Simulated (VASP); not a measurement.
# ZrO2 (Fm-3m) in VASP: notebook, part 3 of 3

VASP 6.6.1.

### Step 5. Single point, PBE (10.93 Å³/atom)

This run uses another cell than the first one, of 10.93 Å³/atom.

The input, INCAR:

```
  ALGO = Normal
  EDIFF = 1E-6
  ENCUT = 600
  GGA = PE
  GGA_COMPAT = F
  ISIF = 2
  ISMEAR = 0
  LASPH = T
  LCHARG = F
  LREAL = F
  LWAVE = F
  NBANDS = 19
  NELM = 120
  PREC = Accurate
  SIGMA = 0.01
```

The input, KPOINTS:

```
k-points
0
Gamma
  8 8 8
```

The input, POSCAR:

```
ZrO2
1.0
    0.0000000000      2.5407305773      2.5407305773
    2.5407305773      0.0000000000      2.5407305773
    2.5407305773      2.5407305773      0.0000000000
Zr O
1 2
Direct
    0.0000000000      0.0000000000      0.0000000000
    0.2500000000      0.2500000000      0.2500000000
    0.7500000000      0.7500000000      0.7500000000
```

Potentials or basis: VASP PAW PBE potentials, release 64 (Zr_sv, O).

The run is started by

```sh
cat potpaw_PBE.64/Zr_sv/POTCAR potpaw_PBE.64/O/POTCAR > POTCAR
mpirun -np 1 vasp_std > vasp.out
```

OUTCAR:

```text
EDIFF = 1E-6
   ENCUT = 600
   GGA = PE
   ISIF = 2
   ISMEAR = 0
   LASPH = T
   LREAL = F
   NELM = 120
   PREC = Accurate

 ion  position               nearest neighbor table
   1  0.000  0.000  0.000-   2 2.20   3 2.20   3 2.20   3 2.20   3 2.20   2 2.20   2 2.20   2 2.20

   2  0.250  0.250  0.250-   1 2.20   1 2.20   1 2.20   1 2.20
   3  0.750  0.750  0.750-   1 2.20   1 2.20   1 2.20   1 2.20

  LATTYP: Found a face centered cubic cell.
 ALAT       =     5.0814611546

  Lattice vectors:

 A1 = (   0.0000000000,   2.5407305773,   2.5407305773)
 A2 = (   2.5407305773,   0.0000000000,   2.5407305773)
 A3 = (   2.5407305773,   2.5407305773,   0.0000000000)

Analysis of symmetry for initial positions (statically):
=====================================================================
 Subroutine PRICEL returns:
 Original cell was already a primitive cell.

 Routine SETGRP: Setting up the symmetry group for a
 face centered cubic supercell.

 Subroutine GETGRP returns: Found 48 space group operations
 (whereof 48 operations were pure point group operations)
 out of a pool of 48 trial point group operations.

The static configuration has the point symmetry O_h .

Analysis of symmetry for dynamics (positions and initial velocities):
=====================================================================
 Subroutine PRICEL returns:
 Original cell was already a primitive cell.

 Routine SETGRP: Setting up the symmetry group for a
 face centered cubic supercell.

 Subroutine GETGRP returns: Found 48 space group operations
 (whereof 48 operations were pure point group operations)
 out of a pool of 48 trial point group operations.

The dynamic configuration has the point symmetry O_h .

 Subroutine INISYM returns: Found 48 space group operations
[... 114 lines left out ...]
   ISMEAR =     0;   SIGMA  =   0.01  broadening in eV -4-tet -1-fermi 0-gaus
   EFERMI_NEDOS =   21; number of points for ismear=-14 and -15
   IALGO  =     38    algorithm
   IMIX   =      4    mixing-type and parameters
     AMIX     =   0.40;   BMIX     =  1.00
     AMIX_MAG =   1.60;   BMIX_MAG =  1.00
  volume/ion in A,a.u.               =      10.93        73.79
  Fermi-wavevector in a.u.,A,eV,Ry     =   1.475174  2.787675 29.608166  2.176139
  Thomas-Fermi vector in A             =   2.589856
   LORBIT       =      0    0 simple, 1 ext, 2 COOP (PROOUT), +10 PAW based schemes
   GGA     = PE    functional components
   LHFCALC =     F    Hartree Fock is set to
   AEXX    =    0.0000 exact exchange contribution
   IVDW    =     0    specifies the selected vdW correction
   LEPSILON=     F    determine dielectric tensor
   LRPA    =     F    only Hartree local field effects (RPA)
 non-spin polarized calculation
 Gauss-broadening in eV      SIGMA  =   0.01
  energy-cutoff  :      600.00
  volume of cell :       32.80
 maximum number of plane-waves:      1108
 NGX is ok and might be reduce to    30
   NGX = 15   NGY = 15   NGZ = 15

 number of electron      23.9999996 magnetization

 Free energy of the ion-electron system (eV)
  ---------------------------------------------------
  ext. energy  EPLUGINS =         0.00000000
  ---------------------------------------------------
  free energy    TOTEN  =       -28.56076606 eV

  energy without entropy =      -28.56076606  energy(sigma->0) =      -28.56076606

 E-fermi :   7.3524     XC(G=0): -11.8096

 val. band max:        7.2786106956   @ k =   0.5000   0.5000   0.0000
 cond. band min:      10.6466222143   @ k =   0.0000   0.0000   0.0000
 fundamental gap:      3.3680115187
 Fermi energy:         7.3524184984

 k-point     1 :       0.0000    0.0000    0.0000
  band No.  band energies     occupation
      1     -40.7852      2.00000
      2     -18.6062      2.00000
      3     -18.6062      2.00000
      4     -18.6062      2.00000
      5     -10.9413      2.00000
      6      -8.3659      2.00000
[... 505 lines left out ...]
      6      -8.9494      2.00000
[... 11 lines left out ...]
     18      17.9786      0.00000
     19      21.9392      0.00000

 [... further k-points ...]

------------------------ aborting loop because EDIFF is reached ----------------------------------------

  FORCE on cell =-STRESS in cart. coord.  units (eV):
  Direction    XX          YY          ZZ          XY          YZ          ZX
  --------------------------------------------------------------------------------------
  -------------------------------------------------------------------------------------
  Total        1.0401908      1.0401908      1.0401908     -0.0000000      0.0000000      0.0000000
  in kB       50.8063217     50.8063217     50.8063217     -0.0000000      0.0000000      0.0000000
  external PRESSURE =      50.8063217 kB  Pullay stress =       0.0000000 kB

 VOLUME and BASIS-vectors are now :
 -----------------------------------------------------------------------------
  energy-cutoff  :      600.00
  volume of cell :       32.80
      direct lattice vectors                 reciprocal lattice vectors
     0.000000000  2.540730577  2.540730577    -0.196793790  0.196793790  0.196793790
     2.540730577  0.000000000  2.540730577     0.196793790 -0.196793790  0.196793790
     2.540730577  2.540730577  0.000000000     0.196793790  0.196793790 -0.196793790

 POSITION                                       TOTAL-FORCE (eV/Angst)
 -----------------------------------------------------------------------------------
      0.00000      0.00000      0.00000        -0.000000      0.000000      0.000000
      1.27037      1.27037      1.27037         0.000000     -0.000000     -0.000000
      3.81110      3.81110      3.81110         0.000000      0.000000      0.000000
 -----------------------------------------------------------------------------------
    total drift:                                0.000000     -0.000000      0.000000

  FREE ENERGIE OF THE ION-ELECTRON SYSTEM (eV)
  ---------------------------------------------------
  free  energy   TOTEN  =       -28.5607660621 eV

  energy  without entropy=      -28.5607660621  energy(sigma->0) =      -28.56076606
```

stdout:

```text
POSCAR found type information on POSCAR ZrO
 POSCAR found :  2 types and       3 ions
 scaLAPACK will be used
 LDA part: xc-table for (Slater+PW92), standard interpolation
 POSCAR, INCAR and KPOINTS ok, starting setup
 FFT: planning ... GRIDC
 FFT: planning ... GRID_SOFT
 FFT: planning ... GRID
 WAVECAR not read
 entering main loop
```

Wall time 31 s (1 thread of Intel Xeon 8259CL, shared host); peak memory 0.18 GiB.

Results:

| Item | Value |
| --- | --- |
| Free energy | -28.5608 eV |
| Pressure | 5.1 GPa |
| Band gap on the k mesh | 3.37 eV (least direct gap 3.82 eV) |

Caveat: the cell stands under pressure. A k mesh can miss the band edges.

### Step 6. The runs side by side

```tsv
cell	gap on the mesh (eV)	pressure (GPa)
a = 3.524 Å, angles 60.0°, 3 atoms	3.53	22.1
a = 3.593 Å, angles 60.0°, 3 atoms	3.37	5.1
a = 3.567 Å, angles 60.0°, 3 atoms	3.43	11.1
```

Alike in all rows: task single point; level PBE; potentials or basis VASP PAW PBE potentials, release 64 (Zr_sv, O); no spin polarisation; k mesh 8 × 8 × 8; cutoff (eV) 600; smearing gaussian 0.01 eV.

Caveats: the cell stands under pressure.

Absolute energies hang on the potentials; compare differences alone.
